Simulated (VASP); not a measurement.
# Ge (Imma) in VASP: single point with PBE

Aim: the single point of Ge with PBE.

Program: VASP 6.6.1. These are calculated values, not measurements. Logs are shortened: lines on timing, memory, paths and dates and some standing lists are left out, and cuts for length are marked.

**1. The cell of the first run**

Symmetry: Imma, No. 74, orthorhombic system. The conventional cell has a = 4.006 Å, b = 4.018 Å, c = 5.674 Å, α = 90.00°, β = 90.00°, γ = 90.00°. Within 3.2 Å of Ge (site symmetry mm2) lie 4 Ge at 2.46 Å.

**2. Single point, PBE (shear xy strain +0.3%)**

Contents of INCAR:

```
ALGO = Normal
EDIFF = 1E-6
ENCUT = 500
GGA = PE
GGA_COMPAT = F
ISIF = 2
ISMEAR = -1
LASPH = T
LCHARG = F
LREAL = F
LWAVE = F
NBANDS = 21
NELM = 120
PREC = Accurate
SIGMA = 0.02
```

Contents of KPOINTS:

```
k-points
0
Gamma
  8 8 8
```

Contents of POSCAR:

```
Ge
1.0
    0.0042553103      2.8368735121      2.8368735121
    2.8368735121      0.0042553103      2.8368735121
    2.8411288224      2.8411288224      0.0000000000
Ge
2
Direct
    0.0001855777      0.0001855777     -0.0001855777
    0.2498144223      0.2498144223      0.2501855777
```

Potentials or basis: VASP PAW PBE potentials, release 64 (Ge_d).

Command:

```
$ cat potpaw_PBE.64/Ge_d/POTCAR > POTCAR
$ mpirun -np 1 vasp_std > vasp.out
```

OUTCAR:

```text
EDIFF = 1E-6
   ENCUT = 500
   GGA = PE
   ISIF = 2
   ISMEAR = -1
   LASPH = T
   LREAL = F
   NELM = 120
   PREC = Accurate

 ion  position               nearest neighbor table
   1  0.000  0.000  1.000-   2 2.46   2 2.46   2 2.46   2 2.46
   2  0.250  0.250  0.250-   1 2.46   1 2.46   1 2.46   1 2.46

  LATTYP: Found a body centered orthorhombic cell.
 ALAT       =     4.0059270780
 B/A-ratio  =     1.0030045068
 C/A-ratio  =     1.4163380695

  Lattice vectors:

 A1 = (   2.8368735121,   0.0042553103,  -2.8368735121)
 A2 = (  -2.8368735121,  -0.0042553103,  -2.8368735121)
 A3 = (   0.0042553103,   2.8368735121,   2.8368735121)

Analysis of symmetry for initial positions (statically):
=====================================================================
 Subroutine PRICEL returns:
 Original cell was already a primitive cell.

 Routine SETGRP: Setting up the symmetry group for a
 body centered orthorhombic supercell.

 Subroutine GETGRP returns: Found  8 space group operations
 (whereof  4 operations were pure point group operations)
 out of a pool of  8 trial point group operations.

The static configuration has the point symmetry C_2v.
 The point group associated with its full space group is D_2h.

Analysis of symmetry for dynamics (positions and initial velocities):
=====================================================================
 Subroutine PRICEL returns:
 Original cell was already a primitive cell.

 Routine SETGRP: Setting up the symmetry group for a
 body centered orthorhombic supercell.

 Subroutine GETGRP returns: Found  8 space group operations
 (whereof  4 operations were pure point group operations)
 out of a pool of  8 trial point group operations.

The dynamic configuration has the point symmetry C_2v.
 The point group associated with its full space group is D_2h.

 Subroutine INISYM returns: Found  8 space group operations
 (whereof  4 operations are pure point group operations),
 and found     1 'primitive' translations

----------------------------------------------------------------------------------------

                                     Primitive cell

  volume of cell :      45.6614

  direct lattice vectors                    reciprocal lattice vectors
     0.004255310  2.836873512  2.836873512    -0.176515141  0.176515141  0.176250368
     2.836873512  0.004255310  2.836873512     0.176515141 -0.176515141  0.176250368
     2.841128822  2.841128822  0.000000000     0.175986388  0.175986388 -0.176250368

  length of vectors
     4.011947252  4.011947252  4.017962913     0.305580402  0.305580402  0.304969851

  position of ions in fractional coordinates (direct lattice)
     0.000185578  0.000185578  0.999814422
     0.249814422  0.249814422  0.250185578

  ion indices of the primitive-cell ions
   primitive index   ion index
                 1           1
                 2           2

----------------------------------------------------------------------------------------

 KPOINTS: k-points

Automatic generation of k-mesh.
 Grid dimensions read from file:
 generate k-points for:    8    8    8

 Generating k-lattice:

  Cartesian coordinates                     Fractional coordinates (reciprocal lattice)
    -0.022064393  0.022064393  0.022031296     0.125000000  0.000000000  0.000000000
     0.022064393 -0.022064393  0.022031296     0.000000000  0.125000000  0.000000000
     0.021998299  0.021998299 -0.022031296    -0.000000000 -0.000000000  0.125000000

  Length of vectors
     0.038197550  0.038197550  0.038121231

  Shift w.r.t. Gamma in fractional coordinates (k-lattice)
     0.000000000  0.000000000  0.000000000

 Subroutine IBZKPT returns following result:
 ===========================================

 Found     95 irreducible k-points:

 Following reciprocal coordinates:
            Coordinates               Weight
  0.000000  0.000000  0.000000      1.000000
  0.125000  0.000000  0.000000      4.000000
  0.250000  0.000000  0.000000      4.000000
  0.375000 -0.000000  0.000000      4.000000
  0.500000  0.000000  0.000000      2.000000
  0.125000  0.125000  0.000000      2.000000
[... 16 lines left out ...]
  0.125000  0.000000  0.125000      4.000000
  0.250000 -0.000000  0.125000      8.000000
 [... further k-points ...]
   k-points           NKPTS =     95   k-points in BZ     NKDIM =     95   number of bands    NBANDS=     21
   number of dos      NEDOS =    301   number of ions     NIONS =      2
   total plane-waves  NPLWV =  27000
   dimension x,y,z NGX =    30 NGY =   30 NGZ =   30
   dimension x,y,z NGXF=    60 NGYF=   60 NGZF=   60
   ions per type =               2
   NGX,Y,Z   is equivalent  to a cutoff of  12.43, 12.43, 12.41 a.u.
   NGXF,Y,Z  is equivalent  to a cutoff of  24.86, 24.86, 24.83 a.u.
 SYSTEM =  unknown system
   PREC   = accura    normal or accurate (medium, high low for compatibility)
   ISTART =      0    job   : 0-new  1-cont  2-samecut
   ICHARG =      2    charge: 1-file 2-atom 10-const
   ISPIN  =      1    spin polarized calculation?
   LNONCOLLINEAR =      F non collinear calculations
   LSORBIT =      F    spin-orbit coupling
   LASPH  =      T    aspherical Exc in radial PAW
   ENCUT  =  500.0 eV  36.75 Ry    6.06 a.u.   7.31  7.31  7.33*2*pi/ulx,y,z
   NELM   =    120;   NELMIN=  2; NELMDL= -5     # of ELM steps
   EDIFF  = 0.1E-05   stopping-criterion for ELM
   LREAL  =      F    real-space projection
   EDIFFG = 0.1E-04   stopping-criterion for IOM
   NSW    =      0    number of steps for IOM
   IBRION =     -1    ionic relax: 0-MD 1-quasi-New 2-CG
   NFREE  =      0    steps in history (QN), initial steepest desc. (CG)
   ISIF   =      2    stress and relaxation
   ISYM   =      2    0-nonsym 1-usesym 2-fastsym
   POTIM  = 0.5000    time-step for ionic-motion
   TEBEG  =    0.0;   TEEND  =   0.0 temperature during run
   PSTRESS=    0.0 pullay stress
   NELECT =      28.0000    total number of electrons
   NUPDOWN=      -1.0000    fix difference up-down
   EMIN   =  10.00;   EMAX   =-10.00  energy-range for DOS
   EFERMI =   0.00;   METHOD = LEGACY
   ISMEAR =    -1;   SIGMA  =   0.02  broadening in eV -4-tet -1-fermi 0-gaus
   EFERMI_NEDOS =   21; number of points for ismear=-14 and -15
   IALGO  =     38    algorithm
   IMIX   =      4    mixing-type and parameters
     AMIX     =   0.40;   BMIX     =  1.00
     AMIX_MAG =   1.60;   BMIX_MAG =  1.00
  volume/ion in A,a.u.               =      22.83       154.07
  Fermi-wavevector in a.u.,A,eV,Ry     =   1.390842  2.628311 26.319682  1.934442
  Thomas-Fermi vector in A             =   2.514738
   LORBIT       =      0    0 simple, 1 ext, 2 COOP (PROOUT), +10 PAW based schemes
   GGA     = PE    functional components
   LHFCALC =     F    Hartree Fock is set to
   AEXX    =    0.0000 exact exchange contribution
   IVDW    =     0    specifies the selected vdW correction
   LEPSILON=     F    determine dielectric tensor
   LRPA    =     F    only Hartree local field effects (RPA)
 non-spin polarized calculation
  energy-cutoff  :      500.00
  volume of cell :       45.66
 maximum number of plane-waves:      1177
 NGX is ok and might be reduce to    30

 number of electron      28.0000015 magnetization

 Free energy of the ion-electron system (eV)
  ---------------------------------------------------
  ext. energy  EPLUGINS =         0.00000000
  ---------------------------------------------------
  free energy    TOTEN  =        -9.00643088 eV

  energy without entropy =       -9.00627184  energy(sigma->0) =       -9.00635136

 E-fermi :   4.9289     XC(G=0):  -9.8829

 val. band max:        4.9246591682   @ k =   0.0000   0.0000   0.0000
 cond. band min:       5.0563594930   @ k =   0.5000   0.0000   0.0000
 fundamental gap:      0.1317003248
 Fermi energy:         4.9289100633

 k-point     1 :       0.0000    0.0000    0.0000
  band No.  band energies     occupation
      1     -19.8909      2.00000
      2     -19.8897      2.00000
      3     -19.8885      2.00000
      4     -19.8541      2.00000
      5     -19.8541      2.00000
      6     -19.6494      2.00000
[... 13 lines left out ...]
     20      14.3718      0.00000
     21      14.3719      0.00000

 k-point     2 :       0.1250    0.0000    0.0000
  band No.  band energies     occupation
      1     -19.8979      2.00000
      2     -19.8966      2.00000
      3     -19.8879      2.00000
      4     -19.8431      2.00000
      5     -19.8429      2.00000
      6     -19.6607      2.00000
[... 13 lines left out ...]
     20      13.4720      0.00000
     21      13.4832      0.00000

 k-point     3 :       0.2500    0.0000    0.0000
  band No.  band energies     occupation
      1     -19.9076      2.00000
      2     -19.9066      2.00000
      3     -19.8817      2.00000
      4     -19.8262      2.00000
      5     -19.8261      2.00000
      6     -19.6738      2.00000
[... 13 lines left out ...]
     20      13.2153      0.00000
     21      13.2409      0.00000

 k-point     4 :       0.3750   -0.0000    0.0000
  band No.  band energies     occupation
      1     -19.9125      2.00000
      2     -19.9115      2.00000
      3     -19.8752      2.00000
      4     -19.8161      2.00000
      5     -19.8155      2.00000
      6     -19.6810      2.00000
[... 13 lines left out ...]
     20      14.3771      0.00000
     21      14.4158      0.00000

 k-point     5 :       0.5000    0.0000    0.0000
  band No.  band energies     occupation
      1     -19.9137      2.00000
      2     -19.9128      2.00000
      3     -19.8725      2.00000
      4     -19.8134      2.00000
      5     -19.8126      2.00000
      6     -19.6827      2.00000
[... 13 lines left out ...]
     20      15.9108      0.00000
     21      16.1240      0.00000

 k-point     6 :       0.1250    0.1250    0.0000
  band No.  band energies     occupation
      1     -19.8970      2.00000
      2     -19.8964      2.00000
      3     -19.8941      2.00000
      4     -19.8454      2.00000
      5     -19.8312      2.00000
      6     -19.6818      2.00000
[... 13 lines left out ...]
     20      12.5317      0.00000
     21      14.6363      0.00000

 k-point     7 :       0.2500    0.1250    0.0000
  band No.  band energies     occupation
      1     -19.9109      2.00000
      2     -19.9022      2.00000
      3     -19.8870      2.00000
      4     -19.8317      2.00000
      5     -19.8115      2.00000
      6     -19.7019      2.00000
[... 13 lines left out ...]
     20      13.8437      0.00000
     21      14.4206      0.00000
[... 291 lines left out ...]
      1     -19.9399      2.00000
      2     -19.9232      2.00000
      3     -19.8365      2.00000
      4     -19.7795      2.00000
      5     -19.7534      2.00000
      6     -19.7398      2.00000
[... 13 lines left out ...]
     20      14.6973      0.00000
     21      18.4131      0.00000

 k-point    21 :       0.5000    0.5000    0.0000
  band No.  band energies     occupation
      1     -19.9238      2.00000
      2     -19.9221      2.00000
      3     -19.8391      2.00000
      4     -19.8387      2.00000
      5     -19.7424      2.00000
      6     -19.7420      2.00000
[... 13 lines left out ...]
     20      16.4436      0.00000
     21      17.7044      0.00000

 k-point    22 :       0.0000    0.0000    0.1250
  band No.  band energies     occupation
      1     -19.8986      2.00000
      2     -19.8973      2.00000
      3     -19.8865      2.00000
      4     -19.8433      2.00000
      5     -19.8431      2.00000
      6     -19.6601      2.00000
[... 13 lines left out ...]
     20      13.4801      0.00000
     21      13.4914      0.00000

 k-point    23 :       0.1250    0.0000    0.1250
  band No.  band energies     occupation
      1     -19.8974      2.00000
      2     -19.8953      2.00000
      3     -19.8949      2.00000
      4     -19.8454      2.00000
      5     -19.8311      2.00000
      6     -19.6818      2.00000
[... 13 lines left out ...]
     20      12.5313      0.00000
     21      14.6362      0.00000

 k-point    24 :       0.2500   -0.0000    0.1250
  band No.  band energies     occupation
      1     -19.9098      2.00000
      2     -19.9032      2.00000
      3     -19.8871      2.00000
      4     -19.8316      2.00000
      5     -19.8115      2.00000
      6     -19.7020      2.00000
[... 13 lines left out ...]
     20      13.8399      0.00000
     21      14.4288      0.00000

 [... further k-points ...]
[... 5 lines left out ...]
  --------------------------------------------------------------------------------------
  -------------------------------------------------------------------------------------
  Total        0.8193037      0.8193037      0.8195343     -0.0523724      0.0000000     -0.0000000
  in kB       28.7479286     28.7479286     28.7560203     -1.8376548      0.0000000     -0.0000000
  external PRESSURE =      28.7506258 kB  Pullay stress =       0.0000000 kB

 VOLUME and BASIS-vectors are now :
 -----------------------------------------------------------------------------
  energy-cutoff  :      500.00
  volume of cell :       45.66
      direct lattice vectors                 reciprocal lattice vectors
     0.004255310  2.836873512  2.836873512    -0.176515141  0.176515141  0.176250368
     2.836873512  0.004255310  2.836873512     0.176515141 -0.176515141  0.176250368
     2.841128822  2.841128822  0.000000000     0.175986388  0.175986388 -0.176250368

 POSITION                                       TOTAL-FORCE (eV/Angst)
 -----------------------------------------------------------------------------------
      2.84113      2.84113      0.00105         0.000000      0.000000      0.006328
      1.42056      1.42056      1.41738        -0.000000     -0.000000     -0.006328
 -----------------------------------------------------------------------------------
    total drift:                                0.000000      0.000000     -0.000000

  FREE ENERGIE OF THE ION-ELECTRON SYSTEM (eV)
  ---------------------------------------------------
  free  energy   TOTEN  =        -9.0064308843 eV

  energy  without entropy=       -9.0062718438  energy(sigma->0) =       -9.00635136
```

Run time: 61 s. Hardware: 1 thread of Intel Xeon 8481C, shared host; peak memory 0.21 GiB.

Results:

```
Free energy            : -9.0064 eV
Pressure               : 2.9 GPa
Largest force          : 0.006 eV/Å
Band gap on the k mesh : 0.01 eV
```

Forces on the atoms (eV/Å):
```
Ge   0.000  0.000  0.006
Ge   0.000  0.000 -0.006
```

Stress tensor (GPa, compression positive):
```
 2.87 -0.18  0.00
-0.18  2.87  0.00
 0.00  0.00  2.88
```

Caveat: the cell differs from its parent crystal (shear xy strain +0.3%). A k mesh can miss the band edges.

The gap in the log of VASP goes by the Fermi energy; the results here count the filled bands.